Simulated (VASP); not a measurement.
# YSi24C23 (a cell with a defect) in VASP: single point with PBE

Aim: the single point of YSi24C23 (a cell with a defect) with PBE.

Program: VASP 6.6.1. These are calculated values, not measurements. Logs are shortened: lines on timing, memory, paths and dates and some standing lists are left out, and cuts for length are marked.

### Step 1. The cell of the first run

The cell holds a defect, 48 atoms: a = 6.152 Å, b = 9.228 Å, c = 10.096 Å, α = 90.00°, β = 90.00°, γ = 120.00°.

### Step 2. Single point, PBE

The input, INCAR:

```
PREC = Accurate
ENCUT = 520
EDIFF = 1E-6
ISMEAR = -1
SIGMA = 0.01
LREAL = Auto
LASPH = T
NELM = 120
ALGO = Normal
ISIF = 2
LWAVE = F
LCHARG = F
GGA = PE
NELECT = 200.0
NBANDS = 130
GGA_COMPAT = F
```

The input, KPOINTS:

```
Automatic mesh
0
Gamma
  4 3 2
```

The input, POSCAR:

```
YSi24C23
1.0
    6.1520000000      0.0000000000      0.0000000000
   -4.6140000000      7.9916824260      0.0000000000
    0.0000000000      0.0000000000     10.0960000000
Si Y C
24 1 23
Direct
    0.1689575343      0.2261908921     -0.1027017029
    0.1622304457      0.2235819795      0.5047783827
    0.1646740111      0.5541508361      0.0112287632
    0.1632176765      0.5566618689      0.5020568935
    0.1665746082      0.8904059983      0.0052798029
    0.1584271926      0.8832710293      0.5103171108
    0.6856552429      0.2276811579     -0.0001866197
    0.6613482633      0.2245765621      0.5115564492
    0.6662610003      0.5544544450      0.0071252965
    0.6673271287      0.5563226203      0.5017557348
    0.6629191964      0.8873720486      0.0032763775
    0.6582780768      0.8824265784      0.5069274740
    0.3711486036      0.1089566382      0.2868084143
    0.3434569191      0.1025781934      0.7487287840
    0.3339627365      0.4439327750      0.2585090080
    0.3469348349      0.4643219809      0.7477704447
    0.3365348471      0.7905331823      0.2542580997
    0.3294453002      0.7749742414      0.7590270894
    0.7266858565      0.0896936015      0.2839653405
    0.8083262803      0.1006409844      0.7440225528
    0.8500577184      0.4492910010      0.2487875326
    0.8349873872      0.4484627564      0.7568229678
    0.8338044145      0.7802506497      0.2537775269
    0.8314448681      0.7761677591      0.7583746837
    0.1021570789      0.1606174632      0.1274444569
    0.1673507863      0.2248061759      0.7048154884
    0.1872279786      0.5750424187      0.1967795838
    0.1616143550      0.5577994860      0.6895390395
    0.1623284672      0.8956646435      0.1916577880
    0.1605768086      0.8817844514      0.6956195772
    0.8107593066      0.2593178107      0.1650209610
    0.6708970006      0.2293442498      0.6940135903
    0.6738054628      0.5582786013      0.1933671588
    0.6732773974      0.5585457282      0.6890465108
    0.6701180668      0.8933656675      0.1910214247
    0.6589784283      0.8800805933      0.6911597783
    0.3219035649      0.1060272301      0.4700710802
    0.3434731170      0.1109330551      0.9352552501
    0.3333145914      0.4470354223      0.4494440343
    0.3385061415      0.4526964837      0.9365718047
    0.3290385417      0.7789544535      0.4423599160
    0.3299761101      0.7760467870      0.9442037046
    0.8242996814      0.1091339387      0.4604622458
    0.8201224445      0.1021456429      0.9250908031
    0.8290479339      0.4413406400      0.4392290047
    0.8364796093      0.4496887949      0.9402780376
    0.8310385271      0.7781733198      0.4414386963
    0.8310484575      0.7762771627      0.9438436581
```

Potentials or basis: VASP PAW PBE potentials, release 64 (Si, Y_sv, C).

Started as:

```bash
$ cat potpaw_PBE.64/Si/POTCAR potpaw_PBE.64/Y_sv/POTCAR potpaw_PBE.64/C/POTCAR > POTCAR
$ mpirun -np 1 vasp_std > vasp.out
```

OUTCAR:

```text
PREC = Accurate
   ENCUT = 520
   EDIFF = 1E-6
   ISMEAR = -1
   LREAL = Auto
   LASPH = T
   NELM = 120
   ISIF = 2
   GGA = PE
   NELECT = 200.0

 ion  position               nearest neighbor table
   1  0.169  0.226  0.897-  40 1.85  44 1.88  38 1.89  26 1.94  25 2.38  16 2.43  14 2.43  20 2.47

   2  0.162  0.224  0.505-  37 1.82  43 1.86  39 1.87  26 2.02  13 3.00  15 3.05  20 3.06   8 3.07
                             4 3.07   8 3.09  10 3.09  16 3.12  12 3.12   6 3.13  14 3.13
   3  0.165  0.554  0.011-  27 1.88  46 1.89  40 1.89  42 1.90  21 2.93   7 2.98  15 3.07   9 3.07
                            11 3.07   9 3.08  17 3.10   5 3.10  18 3.10  22 3.11  25 3.65
   4  0.163  0.557  0.502-  39 1.86  41 1.88  45 1.89  28 1.89  16 3.02  12 3.03   6 3.03  10 3.05
                            21 3.05  15 3.05   2 3.07   8 3.08  10 3.10  22 3.11  17 3.12  18 3.13
   5  0.167  0.890  0.005-  29 1.88  42 1.89  48 1.89  38 1.90  25 2.98  17 3.04  18 3.06  24 3.07
                            11 3.07  23 3.07  11 3.08   9 3.09   3 3.10  14 3.10
   6  0.158  0.883  0.510-  37 1.83  30 1.87  41 1.87  47 1.88  13 2.90  14 2.98  10 3.02   4 3.03
                            24 3.05  12 3.07  18 3.08  12 3.08  17 3.09  23 3.11   8 3.12   2 3.13
   7  0.686  0.228  1.000-  31 1.80  46 1.88  44 1.89  38 1.94   3 2.98  22 3.02  11 3.07  21 3.07
                             9 3.08  20 3.08  14 3.12  25 3.19  25 3.56
   8  0.661  0.225  0.512-  32 1.84  37 1.86  43 1.86  45 1.88  19 2.74  13 2.75  14 2.94  20 2.94
                            10 3.04  22 3.06   2 3.07   4 3.08   2 3.09   6 3.12  12 3.15
   9  0.666  0.554  0.007-  46 1.87  33 1.88  48 1.88  40 1.89  21 3.04   3 3.07  22 3.07  24 3.07
                            23 3.08   7 3.08  11 3.08   3 3.08   5 3.09  15 3.09  16 3.13
  10  0.667  0.556  0.502-  39 1.86  47 1.87  45 1.89  34 1.89  16 3.02   6 3.02  15 3.03  12 3.04
                             8 3.04   4 3.05  23 3.08   2 3.09   4 3.10  22 3.12  24 3.13  21 3.14
  11  0.663  0.887  0.003-  42 1.87  48 1.88  44 1.89  35 1.90  25 2.90  18 3.04  24 3.05   5 3.07
                             3 3.07   7 3.07  17 3.08   9 3.08   5 3.08  23 3.09  20 3.12
  12  0.658  0.882  0.507-  36 1.86  43 1.87  41 1.87  47 1.87  19 2.85  20 2.96   4 3.03  10 3.04
                             6 3.07  17 3.08   6 3.08  18 3.09  24 3.10  23 3.10   2 3.12   8 3.15
  13  0.371  0.109  0.287-  37 1.87  29 1.98  19 2.28  25 2.52   8 2.75  17 2.86   6 2.90   2 3.00
                            21 3.07
  14  0.343  0.103  0.749-  32 1.84  30 1.85  38 1.88  26 1.97   1 2.43  20 2.87   8 2.94   6 2.98
                            18 2.98  24 3.08   5 3.10  22 3.11   7 3.12   2 3.13
  15  0.334  0.444  0.259-  33 1.93  39 1.93  27 1.94  25 2.63  21 3.00  10 3.03   2 3.05   4 3.05
                             3 3.07  23 3.09   9 3.09
  16  0.347  0.464  0.748-  28 1.84  34 1.84  40 1.91  26 1.96   1 2.43  18 2.92  24 2.93  10 3.02
                             4 3.02  22 3.08  22 3.08   2 3.12   9 3.13
  17  0.337  0.791  0.254-  27 1.82  29 1.88  35 1.89  41 1.90  19 2.62  13 2.86   5 3.04  23 3.05
                            21 3.07  11 3.08  12 3.08   6 3.09   3 3.10  23 3.11   4 3.12
  18  0.329  0.775  0.759-  30 1.87  42 1.87  28 1.87  36 1.89  16 2.92  20 2.98  14 2.98  22 3.03
                            11 3.04   5 3.06  24 3.07   6 3.08  24 3.08  12 3.09   3 3.10   4 3.13
  19  0.727  0.090  0.284-  31 1.83  43 1.86  35 1.91  13 2.28  25 2.60  17 2.62   8 2.74  12 2.85
                            21 3.03
  20  0.808  0.101  0.744-  44 1.83  32 1.84  36 1.84  26 1.95   1 2.47  14 2.87   8 2.94  12 2.96
                            18 2.98   2 3.06  24 3.07   7 3.08  11 3.12  22 3.13
  21  0.850  0.449  0.249-  31 1.85  27 1.88  33 1.89  45 1.93   3 2.93  15 3.00  19 3.03   9 3.04
                             4 3.05  13 3.07  17 3.07   7 3.07  23 3.11  10 3.14
  22  0.835  0.448  0.757-  46 1.85  32 1.86  28 1.87  34 1.87   7 3.02  18 3.03  24 3.04   8 3.06
                             9 3.07  16 3.08  16 3.08   4 3.11   3 3.11  14 3.11  10 3.12  20 3.13
  23  0.834  0.780  0.254-  29 1.86  33 1.88  35 1.89  47 1.89  17 3.05   5 3.07   9 3.08  10 3.08
                            11 3.09  15 3.09  12 3.10  21 3.11  17 3.11   6 3.11  25 3.30
  24  0.831  0.776  0.758-  30 1.86  48 1.87  34 1.87  36 1.88  16 2.93  22 3.04  11 3.05   6 3.05
                             5 3.07  18 3.07  20 3.07   9 3.07  18 3.08  14 3.08  12 3.10  10 3.13
  25  0.102  0.161  0.127-   1 2.38  31 2.41  13 2.52  44 2.56  19 2.60  38 2.62  15 2.63  35 2.65
[... 10 lines left out ...]
  35  0.670  0.893  0.191-  23 1.89  17 1.89  11 1.90  19 1.91  25 2.65
  36  0.659  0.880  0.691-  20 1.84  12 1.86  24 1.88  18 1.89
  37  0.322  0.106  0.470-   2 1.82   6 1.83   8 1.86  13 1.87
  38  0.343  0.111  0.935-  14 1.88   1 1.89   5 1.90   7 1.94  25 2.62
  39  0.333  0.447  0.449-  10 1.86   4 1.86   2 1.87  15 1.93
  40  0.339  0.453  0.937-   1 1.85   9 1.89   3 1.89  16 1.91  25 3.03
  41  0.329  0.779  0.442-  12 1.87   6 1.87   4 1.88  17 1.90
  42  0.330  0.776  0.944-  18 1.87  11 1.87   5 1.89   3 1.90
  43  0.824  0.109  0.460-   2 1.86  19 1.86   8 1.86  12 1.87
  44  0.820  0.102  0.925-  20 1.83   1 1.88   7 1.89  11 1.89  25 2.56
  45  0.829  0.441  0.439-   8 1.88  10 1.89   4 1.89  21 1.93
  46  0.836  0.450  0.940-  22 1.85   9 1.87   7 1.88   3 1.89
  47  0.831  0.778  0.441-  10 1.87  12 1.87   6 1.88  23 1.89
  48  0.831  0.776  0.944-  24 1.87  11 1.88   9 1.88   5 1.89

  LATTYP: Found a simple monoclinic cell.
 ALAT       =     6.1520000000
 B/A-ratio  =     1.6410923277
 C/A-ratio  =     1.3228756555
 COS(beta)  =    -0.1889822365

  Lattice vectors:

 A1 = (   6.1520000000,   0.0000000000,   0.0000000000)
 A2 = (   0.0000000000,   0.0000000000,  10.0960000000)
[... 187 lines left out ...]
  0.000000  0.333333  0.500000      2.000000
  0.250000  0.333333  0.500000      2.000000
  0.500000  0.333333  0.500000      2.000000
 -0.250000  0.333333  0.500000      2.000000
   k-points           NKPTS =     14   k-points in BZ     NKDIM =     14   number of bands    NBANDS=    130
   number of dos      NEDOS =    301   number of ions     NIONS =     48
   total plane-waves  NPLWV = 268800
   dimension x,y,z NGX =    48 NGY =   70 NGZ =   80
   dimension x,y,z NGXF=    96 NGYF=  140 NGZF=  160
   ions per type =              24   1  23
   NGX,Y,Z   is equivalent  to a cutoff of  12.97, 12.61, 13.17 a.u.
   NGXF,Y,Z  is equivalent  to a cutoff of  25.94, 25.22, 26.35 a.u.
 SYSTEM =  unknown system
   PREC   = accura    normal or accurate (medium, high low for compatibility)
   ISTART =      0    job   : 0-new  1-cont  2-samecut
   ICHARG =      2    charge: 1-file 2-atom 10-const
   ISPIN  =      1    spin polarized calculation?
   LNONCOLLINEAR =      F non collinear calculations
   LSORBIT =      F    spin-orbit coupling
   LASPH  =      T    aspherical Exc in radial PAW
   ENCUT  =  520.0 eV  38.22 Ry    6.18 a.u.  11.44 17.16 18.77*2*pi/ulx,y,z
   NELM   =    120;   NELMIN=  2; NELMDL= -5     # of ELM steps
   EDIFF  = 0.1E-05   stopping-criterion for ELM
   LREAL  =      T    real-space projection
   EDIFFG = 0.1E-04   stopping-criterion for IOM
   NSW    =      0    number of steps for IOM
   IBRION =     -1    ionic relax: 0-MD 1-quasi-New 2-CG
   NFREE  =      0    steps in history (QN), initial steepest desc. (CG)
   ISIF   =      2    stress and relaxation
   ISYM   =      2    0-nonsym 1-usesym 2-fastsym
   POTIM  = 0.5000    time-step for ionic-motion
   TEBEG  =    0.0;   TEEND  =   0.0 temperature during run
   PSTRESS=    0.0 pullay stress
   NELECT =     200.0000    total number of electrons
   NUPDOWN=      -1.0000    fix difference up-down
   EMIN   =  10.00;   EMAX   =-10.00  energy-range for DOS
   EFERMI =   0.00;   METHOD = LEGACY
   ISMEAR =    -1;   SIGMA  =   0.01  broadening in eV -4-tet -1-fermi 0-gaus
   EFERMI_NEDOS =   21; number of points for ismear=-14 and -15
   IALGO  =     38    algorithm
   IMIX   =      4    mixing-type and parameters
     AMIX     =   0.40;   BMIX     =  1.00
     AMIX_MAG =   1.60;   BMIX_MAG =  1.00
  volume/ion in A,a.u.               =      10.34        69.78
  Fermi-wavevector in a.u.,A,eV,Ry     =   1.209159  2.284980 19.892620  1.462066
  Thomas-Fermi vector in A             =   2.344745
   LORBIT       =      0    0 simple, 1 ext, 2 COOP (PROOUT), +10 PAW based schemes
   GGA     = PE    functional components
   LHFCALC =     F    Hartree Fock is set to
   AEXX    =    0.0000 exact exchange contribution
   IVDW    =     0    specifies the selected vdW correction
   LEPSILON=     F    determine dielectric tensor
   LRPA    =     F    only Hartree local field effects (RPA)
 non-spin polarized calculation
  energy-cutoff  :      520.00
  volume of cell :      496.37
 maximum number of plane-waves:     13404
 NGX is ok and might be reduce to    48

 number of electron     200.0000000 magnetization

 Free energy of the ion-electron system (eV)
  ---------------------------------------------------
  ext. energy  EPLUGINS =         0.00000000
  ---------------------------------------------------
  free energy    TOTEN  =      -337.23287914 eV

  energy without entropy =     -337.23132391  energy(sigma->0) =     -337.23210153

 E-fermi :  10.8694     XC(G=0): -11.5115

 val. band max:       10.8667761093   @ k =  -0.2500   0.3333   0.0000
 cond. band min:      10.9159871336   @ k =   0.0000   0.0000   0.0000
 fundamental gap:      0.0492110243
 Fermi energy:        10.8694294423

 k-point     1 :       0.0000    0.0000    0.0000
  band No.  band energies     occupation
      1     -30.9103      2.00000
      2     -11.6050      2.00000
      3     -11.3723      2.00000
      4     -11.2331      2.00000
      5      -7.5602      2.00000
      6      -6.3415      2.00000
[... 1599 lines left out ...]
    111      12.8068      0.00000
    112      12.8957      0.00000
 [bands above 112 left out]

------------------------ aborting loop because EDIFF is reached ----------------------------------------

  FORCE on cell =-STRESS in cart. coord.  units (eV):
  Direction    XX          YY          ZZ          XY          YZ          ZX
  --------------------------------------------------------------------------------------
  -------------------------------------------------------------------------------------
  Total       44.0128465     45.1278078     58.5707784      4.3212106     -1.6173481     -2.4896128
  in kB      142.0646917    145.6635646    189.0547930     13.9480060     -5.2204772     -8.0359737
  external PRESSURE =     158.9276831 kB  Pullay stress =       0.0000000 kB

 VOLUME and BASIS-vectors are now :
 -----------------------------------------------------------------------------
  energy-cutoff  :      520.00
  volume of cell :      496.37
      direct lattice vectors                 reciprocal lattice vectors
     6.152000000  0.000000000  0.000000000     0.162548765  0.093847573  0.000000000
    -4.614000000  7.991682426  0.000000000     0.000000000  0.125130097  0.000000000
     0.000000000  0.000000000 10.096000000     0.000000000  0.000000000  0.099049128

 POSITION                                       TOTAL-FORCE (eV/Angst)
 -----------------------------------------------------------------------------------
     -0.00422      1.80765      9.05912         0.000994      0.016368     -0.009459
     -0.03357      1.78680      5.09624         0.003990     -0.007436      0.012303
     -1.54378      4.42860      0.11337         0.006088     -0.015307     -0.001757
     -1.56432      4.44866      5.06877        -0.000959      0.009063     -0.000364
     -3.08357      7.11584      0.05330        -0.000594      0.009128      0.005262
     -3.10077      7.05882      5.15216         0.004967      0.014771     -0.003633
[... 40 lines left out ...]
      1.52206      6.21891      4.45677         0.000968      0.002852     -0.004203
      1.53087      6.20376      9.52905        -0.007573      0.003098      0.002456
 -----------------------------------------------------------------------------------
    total drift:                                0.029001      0.006071     -0.007649

  FREE ENERGIE OF THE ION-ELECTRON SYSTEM (eV)
  ---------------------------------------------------
  free  energy   TOTEN  =      -337.2328791406 eV

  energy  without entropy=     -337.2313239127  energy(sigma->0) =     -337.23210153
```

Run time: 17 min. Hardware: 1 thread of Intel Xeon 6975P-C (Granite Rapids), shared host; peak memory 0.92 GiB.

Results:

* Free energy: -337.2329 eV
* Largest force: 0.036 eV/Å

Forces on the atoms (eV/Å):
```
Si   0.001  0.016 -0.009
Si   0.004 -0.007  0.012
Si   0.006 -0.015 -0.002
Si  -0.001  0.009  0.000
Si  -0.001  0.009  0.005
Si   0.005  0.015 -0.004
Si   0.006 -0.002  0.009
Si  -0.004 -0.009  0.002
Si  -0.008 -0.001 -0.004
Si   0.003 -0.008  0.008
Si   0.008  0.005  0.001
Si  -0.009  0.003 -0.008
Si   0.006 -0.010  0.004
Si  -0.002  0.003  0.010
Si  -0.002 -0.006 -0.023
Si   0.007 -0.001  0.015
Si   0.000  0.004  0.005
Si  -0.006  0.005 -0.005
Si  -0.004 -0.011 -0.001
Si  -0.004  0.003  0.011
Si  -0.001  0.001  0.000
Si  -0.007 -0.001  0.000
Si   0.000  0.005 -0.005
Si   0.007 -0.006 -0.002
Y   -0.013  0.010  0.032
C    0.001 -0.002 -0.016
C    0.015 -0.001  0.004
C    0.000  0.003 -0.003
C   -0.001 -0.001  0.000
C    0.012 -0.006  0.010
C    0.019  0.006 -0.028
C    0.007 -0.006  0.000
C   -0.009 -0.002 -0.002
C   -0.010 -0.006 -0.008
C   -0.003  0.001  0.005
C   -0.001  0.003 -0.002
C   -0.006 -0.003 -0.006
C    0.011 -0.003  0.012
C    0.005 -0.011 -0.001
C   -0.010  0.011  0.005
C    0.001  0.005  0.001
C    0.001  0.008 -0.008
C    0.006  0.000 -0.014
C   -0.019 -0.010  0.001
C   -0.005  0.001 -0.001
C    0.001 -0.005  0.000
C    0.001  0.003 -0.004
C   -0.008  0.003  0.002
```

Caveat: the cell carries a net charge on a neutralising background, which shifts energy and pressure; the cell is charged against a uniform background, so pressure and absolute levels hang on convention.
